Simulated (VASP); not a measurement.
# ZnAu (Pm-3m) in VASP: a series of runs

The runs below take ZnAu through single point, with PBE.

Program: VASP 6.6.1. These are calculated values, not measurements. Logs are shortened: lines on timing, memory, paths and dates and some standing lists are left out, and cuts for length are marked.

## (1) The cell of the first run

The structure is cubic, space group Pm-3m (No. 221). The conventional cell has a = 3.169 Å, b = 3.169 Å, c = 3.169 Å, α = 90.00°, β = 90.00°, γ = 90.00°. Zn (site symmetry m-3m) has 8 Au at 2.74 Å and 6 Zn at 3.17 Å within 3.6 Å. Within 3.6 Å of Au (site symmetry m-3m) lie 8 Zn at 2.74 Å and 6 Au at 3.17 Å.

## (2) Single point, PBE

Contents of INCAR:

```
PREC = Accurate
ENCUT = 520
EDIFF = 1E-6
ISMEAR = 0
SIGMA = 0.05
LREAL = F
LASPH = T
NELM = 60
ALGO = Fast
ISIF = 2
LWAVE = F
LCHARG = F
GGA = PE
NBANDS = 18
```

Contents of KPOINTS:

```
Automatic mesh
0
Gamma
  6 6 6
```

Contents of POSCAR:

```
ZnAu
1.0
    3.1687789782      0.0000000000      0.0000000000
    0.0000000000      3.1687789782      0.0000000000
    0.0000000000      0.0000000000      3.1687789782
Zn Au
1 1
Direct
    0.5000000000      0.5000000000      0.5000000000
    0.0000000000      0.0000000000      0.0000000000
```

Potentials or basis: VASP PAW PBE potentials, release 64 (Zn, Au).

On the command line:

```
> cat potpaw_PBE.64/Zn/POTCAR potpaw_PBE.64/Au/POTCAR > POTCAR
> mpirun -np 1 vasp_std > vasp.out
```

OUTCAR:

```text
PREC = Accurate
   ENCUT = 520
   EDIFF = 1E-6
   ISMEAR = 0
   LREAL = F
   LASPH = T
   NELM = 60
   ISIF = 2
   GGA = PE

 ion  position               nearest neighbor table
   1  0.500  0.500  0.500-   2 2.74   2 2.74   2 2.74   2 2.74   2 2.74   2 2.74   2 2.74   2 2.74

   2  0.000  0.000  0.000-   1 2.74   1 2.74   1 2.74   1 2.74   1 2.74   1 2.74   1 2.74   1 2.74

  LATTYP: Found a simple cubic cell.
 ALAT       =     3.1687789782

  Lattice vectors:

 A1 = (   3.1687789782,   0.0000000000,   0.0000000000)
 A2 = (   0.0000000000,   3.1687789782,   0.0000000000)
 A3 = (   0.0000000000,   0.0000000000,   3.1687789782)

Analysis of symmetry for initial positions (statically):
=====================================================================
 Subroutine PRICEL returns:
 Original cell was already a primitive cell.

 Routine SETGRP: Setting up the symmetry group for a
 simple cubic supercell.

 Subroutine GETGRP returns: Found 48 space group operations
 (whereof 48 operations were pure point group operations)
 out of a pool of 48 trial point group operations.

The static configuration has the point symmetry O_h .

Analysis of symmetry for dynamics (positions and initial velocities):
=====================================================================
 Subroutine PRICEL returns:
 Original cell was already a primitive cell.

 Routine SETGRP: Setting up the symmetry group for a
 simple cubic supercell.

 Subroutine GETGRP returns: Found 48 space group operations
 (whereof 48 operations were pure point group operations)
 out of a pool of 48 trial point group operations.

The dynamic configuration has the point symmetry O_h .

 Subroutine INISYM returns: Found 48 space group operations
 (whereof 48 operations are pure point group operations),
 and found     1 'primitive' translations

----------------------------------------------------------------------------------------

                                     Primitive cell

  volume of cell :      31.8182

  direct lattice vectors                    reciprocal lattice vectors
     3.168778978  0.000000000  0.000000000     0.315578968  0.000000000  0.000000000
     0.000000000  3.168778978  0.000000000     0.000000000  0.315578968  0.000000000
     0.000000000  0.000000000  3.168778978     0.000000000  0.000000000  0.315578968

  length of vectors
     3.168778978  3.168778978  3.168778978     0.315578968  0.315578968  0.315578968

  position of ions in fractional coordinates (direct lattice)
     0.500000000  0.500000000  0.500000000
     0.000000000  0.000000000  0.000000000

  ion indices of the primitive-cell ions
   primitive index   ion index
                 1           1
                 2           2

----------------------------------------------------------------------------------------

 KPOINTS: Automatic mesh

Automatic generation of k-mesh.
 Grid dimensions read from file:
 generate k-points for:    6    6    6

 Generating k-lattice:

  Cartesian coordinates                     Fractional coordinates (reciprocal lattice)
     0.052596495  0.000000000  0.000000000     0.166666667  0.000000000  0.000000000
     0.000000000  0.052596495  0.000000000     0.000000000  0.166666667  0.000000000
     0.000000000  0.000000000  0.052596495     0.000000000  0.000000000  0.166666667

  Length of vectors
     0.052596495  0.052596495  0.052596495

  Shift w.r.t. Gamma in fractional coordinates (k-lattice)
     0.000000000  0.000000000  0.000000000

 Subroutine IBZKPT returns following result:
 ===========================================

 Found     20 irreducible k-points:

 Following reciprocal coordinates:
            Coordinates               Weight
  0.000000  0.000000  0.000000      1.000000
  0.166667  0.000000  0.000000      6.000000
  0.333333  0.000000  0.000000      6.000000
  0.500000  0.000000  0.000000      3.000000
  0.166667  0.166667  0.000000     12.000000
  0.333333  0.166667  0.000000     24.000000
[... 12 lines left out ...]
  0.500000  0.500000  0.333333      6.000000
  0.500000  0.500000  0.500000      1.000000
   k-points           NKPTS =     20   k-points in BZ     NKDIM =     20   number of bands    NBANDS=     18
   number of dos      NEDOS =    301   number of ions     NIONS =      2
   total plane-waves  NPLWV =  13824
   dimension x,y,z NGX =    24 NGY =   24 NGZ =   24
   dimension x,y,z NGXF=    48 NGYF=   48 NGZF=   48
   ions per type =               1   1
   NGX,Y,Z   is equivalent  to a cutoff of  12.59, 12.59, 12.59 a.u.
   NGXF,Y,Z  is equivalent  to a cutoff of  25.18, 25.18, 25.18 a.u.
 SYSTEM =  unknown system
   PREC   = accura    normal or accurate (medium, high low for compatibility)
   ISTART =      0    job   : 0-new  1-cont  2-samecut
   ICHARG =      2    charge: 1-file 2-atom 10-const
   ISPIN  =      1    spin polarized calculation?
   LNONCOLLINEAR =      F non collinear calculations
   LSORBIT =      F    spin-orbit coupling
   LASPH  =      T    aspherical Exc in radial PAW
   ENCUT  =  520.0 eV  38.22 Ry    6.18 a.u.   5.89  5.89  5.89*2*pi/ulx,y,z
   NELM   =     60;   NELMIN=  2; NELMDL= -5     # of ELM steps
   EDIFF  = 0.1E-05   stopping-criterion for ELM
   LREAL  =      F    real-space projection
   EDIFFG = 0.1E-04   stopping-criterion for IOM
   NSW    =      0    number of steps for IOM
   IBRION =     -1    ionic relax: 0-MD 1-quasi-New 2-CG
   NFREE  =      0    steps in history (QN), initial steepest desc. (CG)
   ISIF   =      2    stress and relaxation
   ISYM   =      2    0-nonsym 1-usesym 2-fastsym
   POTIM  = 0.5000    time-step for ionic-motion
   TEBEG  =    0.0;   TEEND  =   0.0 temperature during run
   PSTRESS=    0.0 pullay stress
   NELECT =      23.0000    total number of electrons
   NUPDOWN=      -1.0000    fix difference up-down
   EMIN   =  10.00;   EMAX   =-10.00  energy-range for DOS
   EFERMI =   0.00;   METHOD = LEGACY
   ISMEAR =     0;   SIGMA  =   0.05  broadening in eV -4-tet -1-fermi 0-gaus
   EFERMI_NEDOS =   21; number of points for ismear=-14 and -15
   IALGO  =     68    algorithm
   IMIX   =      4    mixing-type and parameters
     AMIX     =   0.40;   BMIX     =  1.00
     AMIX_MAG =   1.60;   BMIX_MAG =  1.00
  volume/ion in A,a.u.               =      15.91       107.36
  Fermi-wavevector in a.u.,A,eV,Ry     =   1.469238  2.776457 29.370358  2.158660
  Thomas-Fermi vector in A             =   2.584639
   LORBIT       =      0    0 simple, 1 ext, 2 COOP (PROOUT), +10 PAW based schemes
   GGA     = PE    functional components
   LHFCALC =     F    Hartree Fock is set to
   AEXX    =    0.0000 exact exchange contribution
   IVDW    =     0    specifies the selected vdW correction
   LEPSILON=     F    determine dielectric tensor
   LRPA    =     F    only Hartree local field effects (RPA)
 non-spin polarized calculation
 RMM-DIIS sequential band-by-band and
 Gauss-broadening in eV      SIGMA  =   0.05
  energy-cutoff  :      520.00
  volume of cell :       31.82
 maximum number of plane-waves:       876
 NGX is ok and might be reduce to    24

 number of electron      23.0000026 magnetization

 Free energy of the ion-electron system (eV)
  ---------------------------------------------------
  ext. energy  EPLUGINS =         0.00000000
  ---------------------------------------------------
  free energy    TOTEN  =        -4.69848809 eV

  energy without entropy =       -4.69401182  energy(sigma->0) =       -4.69624995

 E-fermi :   6.9668     XC(G=0): -12.2598

 val. band max:        6.3806361844   @ k =   0.3333   0.1667   0.0000
 cond. band min:       6.9729156528   @ k =   0.3333   0.1667   0.1667
 fundamental gap:      0.5922794684
 Fermi energy:         6.9668402545

 k-point     1 :       0.0000    0.0000    0.0000
  band No.  band energies     occupation
      1      -3.5825      2.00000
      2      -1.1807      2.00000
      3      -1.1807      2.00000
      4      -0.5348      2.00000
      5      -0.5348      2.00000
      6      -0.5348      2.00000
[... 10 lines left out ...]
     17      18.8296      0.00000
     18      25.0692      0.00000

 k-point     2 :       0.1667    0.0000    0.0000
  band No.  band energies     occupation
      1      -3.1040      2.00000
      2      -1.0843      2.00000
      3      -1.0524      2.00000
      4      -0.5399      2.00000
      5      -0.5399      2.00000
      6      -0.4987      2.00000
[... 10 lines left out ...]
     17      21.1292      0.00000
     18      24.5493      0.00000

 k-point     3 :       0.3333    0.0000    0.0000
  band No.  band energies     occupation
      1      -1.8114      2.00000
      2      -0.8688      2.00000
      3      -0.7989      2.00000
      4      -0.5443      2.00000
      5      -0.5443      2.00000
      6      -0.4240      2.00000
[... 10 lines left out ...]
     17      21.2081      0.00000
     18      21.3143      0.00000

 k-point     4 :       0.5000    0.0000    0.0000
  band No.  band energies     occupation
      1      -0.8174      2.00000
      2      -0.7450      2.00000
      3      -0.5428      2.00000
      4      -0.5428      2.00000
      5      -0.5158      2.00000
      6      -0.3854      2.00000
[... 291 lines left out ...]
      4      -0.5054      2.00000
      5      -0.3757      2.00000
      6       0.5783      2.00000
[... 10 lines left out ...]
     17      16.5619      0.00000
     18      17.7929      0.00000

 k-point    19 :       0.5000    0.5000    0.3333
  band No.  band energies     occupation
      1      -0.9121      2.00000
      2      -0.8255      2.00000
      3      -0.8255      2.00000
      4      -0.5342      2.00000
      5      -0.2179      2.00000
      6       0.5460      2.00000
[... 10 lines left out ...]
     17      14.8638      0.00000
     18      14.8638      0.00000

 k-point    20 :       0.5000    0.5000    0.5000
  band No.  band energies     occupation
      1      -0.7954      2.00000
      2      -0.7954      2.00000
      3      -0.7954      2.00000
      4      -0.2158      2.00000
      5      -0.2158      2.00000
      6       0.5399      2.00000
[... 10 lines left out ...]
     17      12.6360      0.00000
     18      12.6360      0.00000

------------------------ aborting loop because EDIFF is reached ----------------------------------------

  FORCE on cell =-STRESS in cart. coord.  units (eV):
  Direction    XX          YY          ZZ          XY          YZ          ZX
  --------------------------------------------------------------------------------------
  -------------------------------------------------------------------------------------
  Total        0.5017397      0.5017397      0.5017397      0.0000000     -0.0000000     -0.0000000
  in kB       25.2646440     25.2646440     25.2646440      0.0000000     -0.0000000     -0.0000000
  external PRESSURE =      25.2646440 kB  Pullay stress =       0.0000000 kB

 VOLUME and BASIS-vectors are now :
 -----------------------------------------------------------------------------
  energy-cutoff  :      520.00
  volume of cell :       31.82
      direct lattice vectors                 reciprocal lattice vectors
     3.168778978  0.000000000  0.000000000     0.315578968  0.000000000  0.000000000
     0.000000000  3.168778978  0.000000000     0.000000000  0.315578968  0.000000000
     0.000000000  0.000000000  3.168778978     0.000000000  0.000000000  0.315578968

 POSITION                                       TOTAL-FORCE (eV/Angst)
 -----------------------------------------------------------------------------------
      1.58439      1.58439      1.58439         0.000000      0.000000      0.000000
      0.00000      0.00000      0.00000         0.000000      0.000000      0.000000
 -----------------------------------------------------------------------------------
    total drift:                                0.000000      0.000000     -0.000000

  FREE ENERGIE OF THE ION-ELECTRON SYSTEM (eV)
  ---------------------------------------------------
  free  energy   TOTEN  =        -4.6984880869 eV

  energy  without entropy=       -4.6940118223  energy(sigma->0) =       -4.69624995
```

Wall time 6.7 s (1 thread of Intel Xeon Platinum 8124M at 3.00GHz (Skylake/Cascade Lake), shared host); peak memory 0.14 GiB.

What came out:

```
Free energy            : -4.6985 eV
Pressure               : 2.5 GPa
Band gap on the k mesh : zero (an odd number of electrons rules out a gap without spin polarisation)
```

Caveat: spin-orbit coupling is left out, which moves the levels of the heavy elements.

## (3) Single point, PBE (16.16 Å³/atom)

This run uses another cell than the first one, of 16.16 Å³/atom.

Contents of INCAR:

```
SYSTEM = ZnAu
  PREC = Accurate
  ENCUT = 520
  EDIFF = 1E-6
  ISMEAR = 0
  SIGMA = 0.05
  LREAL = .False.
  LASPH = .True.
  NELM = 100
  ALGO = Normal
  ISIF = 2
  LWAVE = .False.
  LCHARG = .False.
  GGA = PE
  NBANDS = 18
```

Contents of KPOINTS:

```
Automatic mesh
0
Gamma
  6 6 6
  0 0 0
```

Contents of POSCAR:

```
ZnAu
1.0
    3.1856354784      0.0000000000      0.0000000000
    0.0000000000      3.1856354784      0.0000000000
    0.0000000000      0.0000000000      3.1856354784
Zn Au
1 1
Direct
    0.5000000000      0.5000000000      0.5000000000
    0.0000000000      0.0000000000      0.0000000000
```

Potentials or basis: VASP PAW PBE potentials, release 64 (Zn, Au).

On the command line:

```
> cat potpaw_PBE.64/Zn/POTCAR potpaw_PBE.64/Au/POTCAR > POTCAR
> mpirun -np 1 vasp_std > vasp.out
```

Wall time 5.4 s (1 thread of Intel Xeon Platinum 8124M at 3.00GHz (Skylake/Cascade Lake), shared host); peak memory 0.14 GiB.

Results (log left out):

| Property | Result |
| --- | --- |
| Free energy | -4.7037 eV |
| Pressure | 0.5 GPa |
| Band gap on the k mesh | zero (an odd number of electrons rules out a gap without spin polarisation) |

Levels at points of the mesh, in eV from the Fermi level:
```tsv
k point	band 7	band 8	band 9	band 10	band 11	band 12	band 13	band 14	band 15	band 16
(0.00, 0.00, 0.00)	-5.41	-5.41	-3.80	-3.80	-3.80	4.84	4.84	4.84	8.29	11.77
(0.50, 0.00, 0.00)	-5.70	-5.43	-4.89	-4.89	-3.94	-2.49	10.25	10.78	10.78	10.81
(0.50, 0.50, 0.00)	-5.06	-4.14	-4.14	-3.24	-1.93	-1.93	0.60	2.17	10.10	12.44
(0.50, 0.50, 0.50)	-6.31	-6.31	-3.20	-3.20	1.20	3.25	3.61	3.61	3.61	5.61
```

Caveat: spin-orbit coupling is left out, which moves the levels of the heavy elements.

The gap in the log of VASP goes by the Fermi energy; the results here count the filled bands.